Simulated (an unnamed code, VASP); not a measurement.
## Two plane-wave programs on Ta12F

```
CELL_PARAMETERS angstrom
5.63410 0.00000 0.00000
-1.87803 5.31188 0.00000
0.00000 0.00000 21.44442
ATOMIC_POSITIONS crystal
Ta 0.25000 0.25000 0.18653
Ta 0.25000 0.75000 0.18653
Ta 0.75000 0.25000 0.18653
Ta 0.75000 0.75000 0.18653
Ta 0.00000 0.00000 0.29016
Ta 0.00000 0.50000 0.29016
Ta 0.50000 0.00000 0.29016
Ta 0.50000 0.50000 0.29016
Ta 0.25000 0.25000 0.39378
Ta 0.25000 0.75000 0.39378
Ta 0.75000 0.25000 0.39378
Ta 0.75000 0.75000 0.39378
F 0.33333 0.33333 0.47725
```

Alike in both runs: task single point; functional LDA; k mesh 5 × 5 × 1; occupations gaussian, width 0.1 eV; collinear spin.

```csv
,VASP,unnamed code
version,VASP 6.6.1,unnamed code
potentials or method,"VASP PAW LDA potentials, release 64 (Ta_pv, F)","scalar-relativistic, plane waves, PAW"
plane-wave cutoff (eV),520,420
valence electrons in the cell,139,163
```

The unnamed code gave:

| Quantity | Value |
| --- | --- |
| gap on the k mesh at the Fermi level (eV) | none |
| rms of the force components (eV/Å) | 0.345 |
| net moment per atom (μB) | 0.00 |

What did VASP give for the same quantities?

gap on the k mesh at the Fermi level (eV): none; rms of the force components (eV/Å): 0.363; net moment per atom (μB): 0.00.

The unnamed code warns that its potentials were made for another functional, while VASP's fit it. LDA's correlation is that of Perdew and Zunger in VASP and of Perdew and Wang (1992) in the unnamed code. Atom by atom the forces differ by 0.058 eV/Å (rms over components). A gap of «none» marks a metal or a gap that the smearing closes. VASP's potentials hold 139 valence electrons a cell and the unnamed code's 163, so a difference there can come from the potentials and not from the codes. The unnamed code's warnings: seeded moment not kept.

Neither program's run includes spin-orbit coupling.

Cost of the runs:

|  | VASP | unnamed code |
| --- | --- | --- |
| wall time | not given | 91 s |
| run on | 4 cores (one MPI rank each) | 2 threads |
| processor | Intel Xeon Platinum 8259CL (Skylake/Cascade Lake) | Intel Xeon Platinum 8259CL (Skylake/Cascade Lake) |
| launch command | `mpirun -np 4 vasp_std > vasp.out` | `dft run input.yaml --threads 2 --pin off --max-ram 6144MiB --backend cpu --events-out ev --progress --plain --runs-dir out` |

Each run was timed once on a host shared with other jobs, which can slow it. A run may also have computed things that aren't shown. The unnamed code was a development build. These times show the scale of the cost.
